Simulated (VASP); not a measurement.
Set up this calculation in VASP 6.6.1, as the native input.

- Task: single point
- Functional: HSE06
- Potentials or basis: VASP PAW PBE potentials, release 64 (K_sv, I)
- Cutoff: 520 eV
- k mesh: 4 × 4 × 4
- Occupations: gaussian, width 0.01 eV
- Spin: non-collinear spin, zero start, spin-orbit coupling
- Starting moments: [[0.0, 0.0, 0.0], [0.0, 0.0, 0.0]] μB
- Dipole correction: no
- Grid for exact exchange (PRECFOCK): Normal
- Further INCAR settings: ALGO = Normal; EDIFF = 1e-07; NBANDS = 28
- Share of exact exchange: 0.25
- Screening parameter: 0.2079 1/Å

The system is KI.

```xyz
2
Lattice="4.2909 0.0000 0.0000 0.0000 4.2909 0.0000 0.0000 0.0000 4.2909" Properties=species:S:1:pos:R:3 pbc="T T T"
K     0.0000    0.0000    0.0000
I     2.1455    2.1455    2.1455
```

The input as run:

POSCAR

```
KI
1.0
    4.2909468193      0.0000000000      0.0000000000
    0.0000000000      4.2909468193      0.0000000000
    0.0000000000      0.0000000000      4.2909468193
K I
1 1
Direct
    0.0000000000      0.0000000000      0.0000000000
    0.5000000000      0.5000000000      0.5000000000
```

INCAR.step1

```
SYSTEM = KI
PREC = Accurate
ENCUT = 520
EDIFF = 1E-5
ISMEAR = 0
SIGMA = 0.01
LREAL = .False.
LASPH = .True.
NELM = 150
ALGO = Normal
ISIF = 2
LWAVE = .True.
LCHARG = .False.
MAGMOM = 0 0 0 0 0 0
LORBIT = 11
LSORBIT = .True.
GGA_COMPAT = .False.
LORBMOM = .True.
GGA = PE
NBANDS = 28
KPAR = 2
```

INCAR.step2

```
SYSTEM = KI
PREC = Accurate
ENCUT = 520
EDIFF = 1E-7
ISMEAR = 0
SIGMA = 0.01
LREAL = .False.
LASPH = .True.
NELM = 150
ALGO = Normal
ISIF = 2
LWAVE = .False.
LCHARG = .False.
MAGMOM = 0 0 0 0 0 0
LORBIT = 11
LSORBIT = .True.
GGA_COMPAT = .False.
LORBMOM = .True.
GGA = PE
LHFCALC = .True.
HFSCREEN = 0.2079
PRECFOCK = Normal
ISTART = 1
NBANDS = 28
KPAR = 2
```

KPOINTS

```
Automatic mesh
0
Gamma
  4 4 4
  0 0 0
```

Potentials or basis: VASP PAW PBE potentials, release 64 (K_sv, I).

Launch:

```bash
$ cat potpaw_PBE.64/K_sv/POTCAR potpaw_PBE.64/I/POTCAR > POTCAR
$ cp INCAR.step1 INCAR
$ mpirun -np 2 vasp_ncl > vasp.out
$ cp INCAR.step2 INCAR
$ mpirun -np 2 vasp_ncl > vasp.out
```

It gave:

| Property | Result |
| --- | --- |
| Pressure | 0.3 GPa |
| Net moment | 0.00 μB per cell |
| Valence electrons inside the program's atomic spheres | K 7.59; I 4.42 |

Caveat: the k points lie up to 0.37 Å⁻¹ apart; the structure was generated, so it needn't be the stable form of KI; the PAW data sets were made with another functional, which shifts forces and pressure a little.

It took 21 min on 2 MPI ranks on Intel(R) Xeon(R) Platinum 8259CL CPU @ 2.50GHz (Skylake/Cascade Lake), on a shared host, peak memory 0.44 GiB a rank.
